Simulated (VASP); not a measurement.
Runs of VASP 6.6.1 on KZnF3. The structure is that of space group Pm-3m (No. 221), or close to it. The cells are those of the table. 

| task | cell | k mesh | cutoff (eV) | smearing | gap on the mesh (eV) | pressure (GPa) |
| --- | --- | --- | --- | --- | --- | --- |
| single point | a = 4.127 Å, 5 atoms | 6 × 6 × 6 | 520 | gaussian 0.02 eV | 3.65 | 0.3 |
| single point | a = 4.126 Å, 5 atoms | 4 × 4 × 4 | 520 | gaussian 0.1 eV | 3.65 | 0.3 |
| single point | a = 4.047 Å, 5 atoms | 4 × 4 × 4 | 520 | gaussian 0.1 eV | (a) | 5.1 |
| relaxation of cell and atoms | relaxed from a = 4.047 Å, 5 atoms | 4 × 4 × 4 | 600 | gaussian 0.1 eV | 3.65 | 0.2 |
| relaxation of cell and atoms | relaxed from a = 4.126 Å, 5 atoms | 6 × 6 × 6 | 600 | gaussian 0.02 eV | 3.65 | 0.0 |

Alike in all rows: level PBE; potentials or basis VASP PAW PBE potentials, release 64 (K_sv, Zn, F); no spin polarisation.

**Question.** Estimate the missing entries.

**Answer.** (a) 3.80.

Caveats: the cell stands under pressure (at least some runs); the relaxation stopped at its first step, so nothing moved (at least some runs).

A k mesh can miss the band edges.

Wall times with 5 atoms in the input: PBE cell relaxation (2 runs), 18 to 28 s each; PBE single point (3 runs), 18 to 28 s each. They ran on one MPI rank of Intel Xeon 8481C. Launch command: `mpirun -np 1 vasp_std > vasp.out`. The times give a sense of scale, and aren't a controlled comparison. The hosts were shared, so the times are rough.
